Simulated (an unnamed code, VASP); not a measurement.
# Two plane-wave programs on ZrC

The input POSCAR:

```
ZrC
1.0
    0.0000000000      2.3077821937      2.3077821937
    2.3077821937      0.0000000000      2.3077821937
    2.3077821937      2.3077821937      0.0000000000
Zr C
1 1
Direct
    0.5000000000      0.5000000000      0.5000000000
    0.0000000000      0.0000000000      0.0000000000
```

File INCAR.step1:

```
PREC = Accurate ; ENCUT = 520
ISMEAR = 0 ; SIGMA = 0.1
LREAL = False ; LASPH = True
NELM = 80 ; NBANDS = 15
GGA = PE ; ALGO = Normal
EDIFF = 1E-4 ; LWAVE = True
LCHARG = False
```

INCAR.step2

```
PREC = Accurate ; ENCUT = 520
EDIFF = 1E-6 ; ISMEAR = 0
SIGMA = 0.1 ; LREAL = False
LASPH = True ; NELM = 80
ALGO = Normal ; ISIF = 2
LWAVE = False ; LCHARG = False
METAGGA = R2SCAN ; LMIXTAU = True
NBANDS = 15 ; ISTART = 1
```

File KPOINTS:

```
Automatic mesh
0
Gamma
  16 16 16
```

Input for the unnamed code:

```yaml
crystal:
  lattice:
    - [0.0, 2.3077821937, 2.3077821937]
    - [2.3077821937, 0.0, 2.3077821937]
    - [2.3077821937, 2.3077821937, 0.0]
  atoms:
    - { symbol: Zr, position: [0.5, 0.5, 0.5] }
    - { symbol: C, position: [0.0, 0.0, 0.0] }
basis:
  ecutwfc: 500
kpoints:
  mp_grid: { grid: [16, 16, 16] }
hamiltonian:
  xc: r2scan
scf:
  occupations: { method: gaussian, width: 0.1 }
output:
  forces: true
  stress: true
  eigenvalues: true
```

Alike in both runs: task single point; functional r2SCAN; k mesh 16 × 16 × 16; occupations gaussian, width 0.1 eV; no spin polarisation.

|  | VASP | unnamed code |
| --- | --- | --- |
| version | VASP 6.6.1 | unnamed code |
| potentials or method | VASP PAW PBE potentials, release 64 (Zr_sv, C) | scalar-relativistic, plane waves, PAW |
| plane-wave cutoff (eV) | 520 | 500 |
| valence electrons in the cell | 16 | 16 |

The unnamed code gave:

| Quantity | Value |
| --- | --- |
| gap on the k mesh at the Fermi level (eV) | none |
| pressure (GPa) | 16.0 |

Problem. What did VASP give for the same quantities?

Solution. gap on the k mesh at the Fermi level (eV): none; pressure (GPa): 16.3.

VASP's potentials were made for PBE, not for r2SCAN. A gap of «none» marks a metal or a gap that the smearing closes.

Cost of the runs:

- unnamed code: 4.3 s of wall time on 1 thread of an Arm Neoverse V2, started by `dft run input.yaml --threads 1 --pin off --max-ram 2560MiB --backend cpu --events-out ev --progress --plain --runs-dir out`.

Each run was timed once on a host shared with other jobs, which can slow it. A run may also have computed things that aren't shown. The unnamed code was a development build. These times show the scale of the cost.
